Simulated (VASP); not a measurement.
## AgBr: single point with PBE

Crystal: AgBr.

```
CELL_PARAMETERS angstrom
0.00000 2.87015 2.87015
2.87015 0.00000 2.87015
2.87015 2.87015 0.00000
ATOMIC_POSITIONS crystal
Ag 0.00000 0.00000 0.00000
Br 0.50000 0.50000 0.50000
```

- Program: VASP 6.6.1
- Task: single point
- Functional: PBE
- Potentials or basis: VASP PAW PBE potentials, release 64 (Ag, Br)
- Cutoff: 500 eV
- k mesh: 8 × 8 × 8
- Occupations: gaussian, width 0.016 eV
- Spin: no spin polarisation
- Dipole correction: no
- Further INCAR settings: ALGO = Normal; EDIFF = 1e-06; NBANDS = 16

```
Pressure               : 2.3 GPa
Band gap on the k mesh : 0.67 eV (least direct gap 2.61 eV)
```

Levels at points of the mesh, in eV from the valence-band top:
```csv
k point,band 6,band 7,band 8,band 9,band 10,band 11,band 12,band 13
"(0.00, 0.00, 0.00)",-2.80,-1.93,-1.93,-1.93,0.67,9.91,9.91,9.91
"(0.50, 0.00, 0.00)",-2.49,-2.15,0.00,0.00,3.73,6.59,6.76,6.76
"(0.50, 0.50, 0.00)",-2.64,-2.39,-2.39,-2.29,1.60,7.05,9.06,11.05
```

Run time: 18 s on 1 thread of Intel(R) Xeon(R) Platinum 8375C CPU @ 2.90GHz (Ice Lake), on a shared host, peak memory 0.17 GiB.

Caveat: semilocal functionals underestimate gaps, and a narrow one can read as zero. A k mesh can miss the band edges.
